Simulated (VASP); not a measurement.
A run of VASP 6.6.1 is set up as follows.

Contents of POSCAR:

```
Ge
1.0
    1.4880529300     -2.5946896100      0.0000000000
    1.4880529300      2.5946896100      0.0000000000
    0.0000000000      0.0000000000      4.7275957900
Ge
2
Direct
    0.6665533705      0.3334466295      0.2500000005
    0.3334466295      0.6665533705      0.7499999995
```

INCAR.step1

```
SYSTEM = Ge
  PREC = Accurate
  ENCUT = 550
  ISMEAR = 0
  SIGMA = 0.05
  LREAL = .FALSE.
  LASPH = .TRUE.
  NELM = 120
  NBANDS = 21
  GGA = PE
  ALGO = Normal
  EDIFF = 1E-5
  LWAVE = .TRUE.
  LCHARG = .FALSE.
  GGA_COMPAT = .FALSE.
```

File INCAR.step2:

```
SYSTEM = Ge
  PREC = Accurate
  ENCUT = 550
  EDIFF = 1E-6
  ISMEAR = 0
  SIGMA = 0.05
  LREAL = .FALSE.
  LASPH = .TRUE.
  NELM = 120
  ALGO = Normal
  ISIF = 2
  LWAVE = .FALSE.
  LCHARG = .FALSE.
  METAGGA = R2SCAN
  LMIXTAU = .TRUE.
  NBANDS = 21
  ISTART = 1
  GGA_COMPAT = .FALSE.
```

The input KPOINTS:

```
regular mesh
0
G
  3 3 2
  0 0 0
```

Potentials or basis: VASP PAW PBE potentials, release 64 (Ge_d).

Launch:

```console
$ cat potpaw_PBE.64/Ge_d/POTCAR > POTCAR
$ cp INCAR.step1 INCAR
$ mpirun -np 1 vasp_std > vasp.out
$ cp INCAR.step2 INCAR
$ mpirun -np 1 vasp_std > vasp.out
```

Problem. Estimate the pressure.

Solution. -3.6 GPa.

Problem. What does it give for the band gap on the k mesh?

Solution. Zero (bands 14 and 15 overlap by 9.48 eV).

Problem. Predict the largest force.

Solution. 0.064 eV/Å.

Stress tensor (GPa, compression positive):
```
  6.29   0.00   0.00
  0.00   8.01   0.00
  0.00   0.00 -25.15
```

Caveat: the k points lie up to 0.81 Å⁻¹ apart, too coarse for converged energies and pressures of a metal; the PAW data sets were made with another functional, which shifts forces and pressure a little.

Cost: the r2SCAN single point behind this (2 atoms in its input) took 31 s of wall time on one MPI rank of Intel Xeon 8481C. The host was shared with other jobs, which can slow a run.
